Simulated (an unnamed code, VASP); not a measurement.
One calculation of ScIn3Rh, two programs

```
CELL_PARAMETERS angstrom
5.70294 0.00000 0.00000
-2.85147 4.93889 0.00000
0.00000 0.00000 4.92783
ATOMIC_POSITIONS crystal
Sc 0.00000 0.00000 0.50000
In 0.50000 0.00000 0.00000
In 0.00000 0.50000 0.00000
In 0.50000 0.50000 0.00000
Rh 0.00000 0.00000 0.00000
```

Alike in both runs: task relaxation of cell and atoms; functional PBE; k mesh 6 × 6 × 4; occupations gaussian, width 0.1 eV; no spin polarisation.

```csv
,VASP,unnamed code
version,VASP 6.6.1,unnamed code
potentials or method,"VASP PAW PBE potentials, release 64 (Sc_sv, In_d, Rh_pv)","scalar-relativistic, plane waves, PAW"
plane-wave cutoff (eV),500,420
valence electrons in the cell,65,67
```

```tsv
	VASP	unnamed code	unnamed code less VASP
gap on the k mesh at the Fermi level, each at its own relaxed structure (eV)	none	none	-
relaxed volume (Å³/atom)	27.82	27.81	-0.011
relaxed length of the cell vector where the two differ most in proportion (Å)	4.902	4.895	-0.0073
```

A gap of «none» marks a metal or a gap that the smearing closes. VASP's potentials hold 65 valence electrons a cell and the unnamed code's 67, so a difference there can come from the potentials and not from the codes.

Wall times: PBE cell relaxation in the unnamed code, 18 s on one thread. They ran on Intel Xeon 6975P-C (Granite Rapids). The hosts were shared with other jobs. The unnamed code was a development build.
